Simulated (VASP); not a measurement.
# MoS2 (r.a) in VASP: single point with r2SCAN+rVV10

Aim: the single point of MoS2 (r.a) with r2SCAN+rVV10.

All numbers are computed with VASP 6.6.1; they aren't measurements. Logs are shortened: lines on timing, memory, paths and dates and some standing lists are left out, and cuts for length are marked.

### Step 1. The cell of the first run

The cell holds a slab with vacuum, 3 atoms: a = 3.203 Å, b = 3.203 Å, c = 24.520 Å, α = 90.00°, β = 90.00°, γ = 120.00°.

### Step 2. Single point, r2SCAN+rVV10

The input, POSCAR:

```
MoS2
1.0
    3.2027505621      0.0000000000      0.0000000000
   -1.6013752810      2.7736633488      0.0000000000
    0.0000000000      0.0000000000     24.5200000000
S Mo
2 1
Direct
    0.6666666667      0.3333333333      0.3072364409
    0.6666666667      0.3333333333      0.4333363702
    0.3333333333      0.6666666667      0.3703051981
```

The input, INCAR.step1:

```
PREC     = Accurate       # precision mode
ENCUT    = 440            # plane-wave cutoff, eV
ISMEAR   = 0              # smearing method
SIGMA    = 0.04           # smearing width, eV
LREAL    = False          # projectors in reciprocal space
LASPH    = True           # aspherical terms in the spheres
NELM     = 120            # most SCF steps
LDIPOL   = True         
IDIPOL   = 3            
DIPOL    = 0.5 0.5 0.370
NBANDS   = 20             # bands
GGA      = PE             # functional
ALGO     = Normal         # electronic algorithm
EDIFF    = 1E-5           # SCF threshold, eV
LWAVE    = True           # write WAVECAR
LCHARG   = False          # write CHGCAR
GGA_COMPAT= False        
NELMDL   = -8
```

The input, INCAR.step2:

```
PREC     = Accurate       # precision mode
ENCUT    = 440            # plane-wave cutoff, eV
EDIFF    = 1E-6           # SCF threshold, eV
ISMEAR   = 0              # smearing method
SIGMA    = 0.04           # smearing width, eV
LREAL    = False          # projectors in reciprocal space
LASPH    = True           # aspherical terms in the spheres
NELM     = 120            # most SCF steps
ALGO     = Normal         # electronic algorithm
ISIF     = 2              # what is computed and relaxed
LWAVE    = False          # write WAVECAR
LCHARG   = False          # write CHGCAR
LDIPOL   = True         
IDIPOL   = 3            
DIPOL    = 0.5 0.5 0.370
METAGGA  = R2SCAN         # meta-GGA
LMIXTAU  = True         
LUSE_VDW = True         
IVDW_NL  = 2            
BPARAM   = 11.95        
CPARAM   = 0.0093       
NBANDS   = 20             # bands
ISTART   = 1            
GGA_COMPAT= False
```

The input, KPOINTS:

```
Automatic mesh
0
Gamma
  12 12 1
```

Potentials or basis: VASP PAW PBE potentials, release 64 (S, Mo_sv).

The run is started by

```bash
$ cat potpaw_PBE.64/S/POTCAR potpaw_PBE.64/Mo_sv/POTCAR > POTCAR
$ cp INCAR.step1 INCAR
$ mpirun -np 1 vasp_std > vasp.out
$ cp INCAR.step2 INCAR
$ mpirun -np 1 vasp_std > vasp.out
```

OUTCAR:

```text
PREC = Accurate
   ENCUT = 440
   EDIFF = 1E-6
   ISMEAR = 0
   LREAL = False
   LASPH = True
   NELM = 120
   ISIF = 2
   METAGGA = R2SCAN
   IVDW_NL = 2
   BPARAM = 11.95
   ISTART = 1

 ion  position               nearest neighbor table
   1  0.667  0.333  0.307-   3 2.41   3 2.41   3 2.41
   2  0.667  0.333  0.433-   3 2.41   3 2.41   3 2.41
   3  0.333  0.667  0.370-   2 2.41   2 2.41   2 2.41   1 2.41   1 2.41   1 2.41

  LATTYP: Found a hexagonal cell.
 ALAT       =     3.2027505621
 C/A-ratio  =     7.6559193495

  Lattice vectors:

 A1 = (   3.2027505621,   0.0000000000,   0.0000000000)
 A2 = (  -1.6013752810,   2.7736633488,   0.0000000000)
 A3 = (   0.0000000000,   0.0000000000,  24.5200000000)

Analysis of symmetry for initial positions (statically):
=====================================================================
 Subroutine PRICEL returns:
 Original cell was already a primitive cell.

 Routine SETGRP: Setting up the symmetry group for a
 hexagonal supercell.

 Subroutine GETGRP returns: Found  6 space group operations
 (whereof  6 operations were pure point group operations)
 out of a pool of 24 trial point group operations.

The static configuration has the point symmetry C_3v.

Analysis of symmetry for dynamics (positions and initial velocities):
=====================================================================
 Subroutine PRICEL returns:
 Original cell was already a primitive cell.

 Routine SETGRP: Setting up the symmetry group for a
 hexagonal supercell.

 Subroutine GETGRP returns: Found  6 space group operations
 (whereof  6 operations were pure point group operations)
 out of a pool of 24 trial point group operations.

The dynamic configuration has the point symmetry C_3v.

 Subroutine INISYM returns: Found  6 space group operations
 (whereof  6 operations are pure point group operations),
 and found     1 'primitive' translations

----------------------------------------------------------------------------------------

                                     Primitive cell

  volume of cell :     217.8198

  direct lattice vectors                    reciprocal lattice vectors
     3.202750562  0.000000000  0.000000000     0.312231621  0.180267010  0.000000000
    -1.601375281  2.773663349  0.000000000     0.000000000  0.360534021  0.000000000
     0.000000000  0.000000000 24.520000000     0.000000000  0.000000000  0.040783034

  length of vectors
     3.202750562  3.202750562 24.520000000     0.360534021  0.360534021  0.040783034

  position of ions in fractional coordinates (direct lattice)
     0.666666667  0.333333333  0.307236441
     0.666666667  0.333333333  0.433336370
     0.333333333  0.666666667  0.370305198

  ion indices of the primitive-cell ions
   primitive index   ion index
                 1           1
                 2           2
                 3           3

----------------------------------------------------------------------------------------

 KPOINTS: Automatic mesh

Automatic generation of k-mesh.
 Grid dimensions read from file:
 generate k-points for:   12   12    1

 Generating k-lattice:

  Cartesian coordinates                     Fractional coordinates (reciprocal lattice)
     0.026019302  0.015022251  0.000000000     0.083333333  0.000000000  0.000000000
     0.000000000  0.030044502  0.000000000     0.000000000  0.083333333  0.000000000
     0.000000000  0.000000000  0.040783034     0.000000000  0.000000000  1.000000000

  Length of vectors
     0.030044502  0.030044502  0.040783034

  Shift w.r.t. Gamma in fractional coordinates (k-lattice)
     0.000000000  0.000000000  0.000000000

 Subroutine IBZKPT returns following result:
 ===========================================

 Found     19 irreducible k-points:

 Following reciprocal coordinates:
            Coordinates               Weight
  0.000000  0.000000  0.000000      1.000000
  0.083333  0.000000  0.000000      6.000000
  0.166667 -0.000000  0.000000      6.000000
  0.250000 -0.000000  0.000000      6.000000
  0.333333 -0.000000  0.000000      6.000000
  0.416667  0.000000  0.000000      6.000000
[... 11 lines left out ...]
  0.333333  0.250000  0.000000     12.000000
  0.333333  0.333333  0.000000      2.000000
   k-points           NKPTS =     19   k-points in BZ     NKDIM =     19   number of bands    NBANDS=     20
   number of dos      NEDOS =    301   number of ions     NIONS =      3
   total plane-waves  NPLWV =  96768
   dimension x,y,z NGX =    24 NGY =   24 NGZ =  168
   dimension x,y,z NGXF=    48 NGYF=   48 NGZF=  336
   ions per type =               2   1
   NGX,Y,Z   is equivalent  to a cutoff of  12.46, 12.46, 11.39 a.u.
   NGXF,Y,Z  is equivalent  to a cutoff of  24.92, 24.92, 22.78 a.u.
 SYSTEM =  unknown system
   PREC   = accura    normal or accurate (medium, high low for compatibility)
   ISTART =      1    job   : 0-new  1-cont  2-samecut
   ICHARG =      0    charge: 1-file 2-atom 10-const
   ISPIN  =      1    spin polarized calculation?
   LNONCOLLINEAR =      F non collinear calculations
   LSORBIT =      F    spin-orbit coupling
   LASPH  =      T    aspherical Exc in radial PAW
   ENCUT  =  440.0 eV  32.34 Ry    5.69 a.u.   5.48  5.48 41.94*2*pi/ulx,y,z
   NELM   =    120;   NELMIN=  2; NELMDL=  0     # of ELM steps
   EDIFF  = 0.1E-05   stopping-criterion for ELM
   LREAL  =      F    real-space projection
   EDIFFG = 0.1E-04   stopping-criterion for IOM
   NSW    =      0    number of steps for IOM
   IBRION =     -1    ionic relax: 0-MD 1-quasi-New 2-CG
   NFREE  =      0    steps in history (QN), initial steepest desc. (CG)
   ISIF   =      2    stress and relaxation
   ISYM   =      2    0-nonsym 1-usesym 2-fastsym
   POTIM  = 0.5000    time-step for ionic-motion
   TEBEG  =    0.0;   TEEND  =   0.0 temperature during run
   PSTRESS=    0.0 pullay stress
   NELECT =      26.0000    total number of electrons
   NUPDOWN=      -1.0000    fix difference up-down
   EMIN   =  10.00;   EMAX   =-10.00  energy-range for DOS
   EFERMI =   0.00;   METHOD = LEGACY
   ISMEAR =     0;   SIGMA  =   0.04  broadening in eV -4-tet -1-fermi 0-gaus
   EFERMI_NEDOS =   21; number of points for ismear=-14 and -15
   IALGO  =     38    algorithm
   IMIX   =      4    mixing-type and parameters
     AMIX     =   0.40;   BMIX     =  1.00
     AMIX_MAG =   1.60;   BMIX_MAG =  1.00
  volume/ion in A,a.u.               =      72.61       489.97
  Fermi-wavevector in a.u.,A,eV,Ry     =   0.806059  1.523231  8.840129  0.649731
  Thomas-Fermi vector in A             =   1.914420
   LORBIT       =      0    0 simple, 1 ext, 2 COOP (PROOUT), +10 PAW based schemes
   METAGGA = R2SCAN    functional components
   LHFCALC =     F    Hartree Fock is set to
   AEXX    =    0.0000 exact exchange contribution
   IVDW_NL    =     2    kernel type
   BPARAM     =11.9500
   IVDW    =     0    specifies the selected vdW correction
   LEPSILON=     F    determine dielectric tensor
   LRPA    =     F    only Hartree local field effects (RPA)
 non-spin polarized calculation
 Gauss-broadening in eV      SIGMA  =   0.04
  energy-cutoff  :      440.00
  volume of cell :      217.82
 maximum number of plane-waves:      4643
 NGX is ok and might be reduce to    24
   NGX = 11   NGY = 11   NGZ = 83

 number of electron      26.0000005 magnetization

 dipolmoment           0.000000      0.000000      0.000027 electrons x Angstroem

 Free energy of the ion-electron system (eV)
  ---------------------------------------------------
  ext. energy  EPLUGINS =         0.00000000
  ---------------------------------------------------
  free energy    TOTEN  =       -44.34280915 eV

  energy without entropy =      -44.34280915  energy(sigma->0) =      -44.34280915

 E-fermi :  -2.5051     XC(G=0):  -3.1336

 val. band max:       -2.8971229893   @ k =   0.0000   0.0000   0.0000
 cond. band min:      -1.3509766616   @ k =   0.3333   0.3333   0.0000
 fundamental gap:      1.5461463277
 Fermi energy:        -2.5050661100

 k-point     1 :       0.0000    0.0000    0.0000
  band No.  band energies     occupation
      1     -65.8326      2.00000
      2     -39.2341      2.00000
      3     -39.0477      2.00000
      4     -39.0477      2.00000
      5     -17.7501      2.00000
      6     -16.3344      2.00000
[... 12 lines left out ...]
     19       3.1583      0.00000
     20       3.4504      0.00000

 k-point     2 :       0.0833    0.0000    0.0000
  band No.  band energies     occupation
      1     -65.8300      2.00000
      2     -39.2289      2.00000
      3     -39.0737      2.00000
      4     -39.0536      2.00000
      5     -17.6458      2.00000
      6     -16.2945      2.00000
[... 12 lines left out ...]
     19       3.2929      0.00000
     20       3.6393      0.00000

 k-point     3 :       0.1667   -0.0000    0.0000
  band No.  band energies     occupation
      1     -65.8230      2.00000
      2     -39.2147      2.00000
      3     -39.1438      2.00000
      4     -39.0696      2.00000
      5     -17.3497      2.00000
      6     -16.1816      2.00000
[... 12 lines left out ...]
     19       3.6888      0.00000
     20       4.0597      0.00000

 k-point     4 :       0.2500   -0.0000    0.0000
  band No.  band energies     occupation
      1     -65.8134      2.00000
      2     -39.2386      2.00000
      3     -39.1953      2.00000
      4     -39.0913      2.00000
      5     -16.9138      2.00000
      6     -16.0167      2.00000
[... 12 lines left out ...]
     19       4.3182      0.00000
     20       4.6962      0.00000

 k-point     5 :       0.3333   -0.0000    0.0000
  band No.  band energies     occupation
      1     -65.8038      2.00000
      2     -39.3320      2.00000
      3     -39.1758      2.00000
      4     -39.1130      2.00000
      5     -16.4289      2.00000
      6     -15.8373      2.00000
[... 12 lines left out ...]
     19       5.0511      0.00000
     20       5.3928      0.00000
[... 238 lines left out ...]
      6     -15.5697      2.00000
[... 12 lines left out ...]
     19       6.6317      0.00000
     20       6.7294      0.00000

 k-point    17 :       0.2500    0.2500    0.0000
  band No.  band energies     occupation
      1     -65.7942      2.00000
      2     -39.3550      2.00000
      3     -39.2062      2.00000
      4     -39.1563      2.00000
      5     -15.8964      2.00000
      6     -15.6167      2.00000
[... 12 lines left out ...]
     19       5.8497      0.00000
     20       6.2530      0.00000

 k-point    18 :       0.3333    0.2500    0.0000
  band No.  band energies     occupation
      1     -65.7906      2.00000
      2     -39.3598      2.00000
      3     -39.2435      2.00000
      4     -39.1491      2.00000
      5     -15.6828      2.00000
      6     -15.5274      2.00000
[... 12 lines left out ...]
     19       5.6795      0.00000
     20       6.8858      0.00000

 k-point    19 :       0.3333    0.3333    0.0000
  band No.  band energies     occupation
      1     -65.7894      2.00000
      2     -39.3325      2.00000
      3     -39.2867      2.00000
      4     -39.1465      2.00000
      5     -15.6059      2.00000
      6     -15.4898      2.00000
[... 12 lines left out ...]
     19       5.1433      0.00000
     20       7.1990      0.00000

------------------------ aborting loop because EDIFF is reached ----------------------------------------

 vacuum level on the upper side and lower side of the slab       (xc-potential included)         0.016         0.017

  FORCE on cell =-STRESS in cart. coord.  units (eV):
  Direction    XX          YY          ZZ          XY          YZ          ZX
  --------------------------------------------------------------------------------------
  -------------------------------------------------------------------------------------
  Total       -0.8928645     -0.8928645     -0.0106412     -0.0000000      0.0000000     -0.0000000
  in kB       -6.5674810     -6.5674810     -0.0782713     -0.0000000      0.0000000     -0.0000000
  external PRESSURE =      -4.4044111 kB  Pullay stress =       0.0000000 kB

 VOLUME and BASIS-vectors are now :
 -----------------------------------------------------------------------------
  energy-cutoff  :      440.00
  volume of cell :      217.82
      direct lattice vectors                 reciprocal lattice vectors
     3.202750562  0.000000000  0.000000000     0.312231621  0.180267010  0.000000000
    -1.601375281  2.773663349  0.000000000     0.000000000  0.360534021  0.000000000
     0.000000000  0.000000000 24.520000000     0.000000000  0.000000000  0.040783034

 POSITION                                       TOTAL-FORCE (eV/Angst)
 -----------------------------------------------------------------------------------
      1.60138      0.92455      7.53344        -0.000000     -0.000000     -0.007205
      1.60138      0.92455     10.62541         0.000000     -0.000000      0.021248
     -0.00000      1.84911      9.07988        -0.000000      0.000000     -0.014043
 -----------------------------------------------------------------------------------
    total drift:                               -0.000002      0.000001      0.000440

  FREE ENERGIE OF THE ION-ELECTRON SYSTEM (eV)
  ---------------------------------------------------
  free  energy   TOTEN  =       -44.3428091493 eV

  energy  without entropy=      -44.3428091493  energy(sigma->0) =      -44.34280915

 vacuum level on the upper side and lower side of the slab         3.207         3.208
```

It took 8.8 min on 1 thread of Intel Xeon 6975P-C, shared host; peak memory 0.7 GiB.

What came out:

```
Free energy            : -44.3428 eV
Largest force          : 0.021 eV/Å
Band gap on the k mesh : 1.55 eV, indirect (least direct gap 1.70 eV)
```

Forces on the atoms (eV/Å):
```
S    0.000  0.000 -0.007
S    0.000  0.000  0.021
Mo   0.000  0.000 -0.014
```

Levels at points of the mesh, in eV from the valence-band top:
| k point | band 10 | band 11 | band 12 | band 13 | band 14 | band 15 | band 16 | band 17 |
| --- | --- | --- | --- | --- | --- | --- | --- | --- |
| (0.00, 0.00, 0.00) | -1.91 | -1.82 | -1.82 | 0.00 | 2.78 | 2.78 | 3.06 | 3.06 |
| (0.50, 0.00, 0.00) | -3.51 | -2.04 | -1.29 | -0.75 | 2.19 | 2.73 | 4.07 | 4.44 |

Caveat: the PAW data sets were made with another functional, which shifts forces and pressure a little.
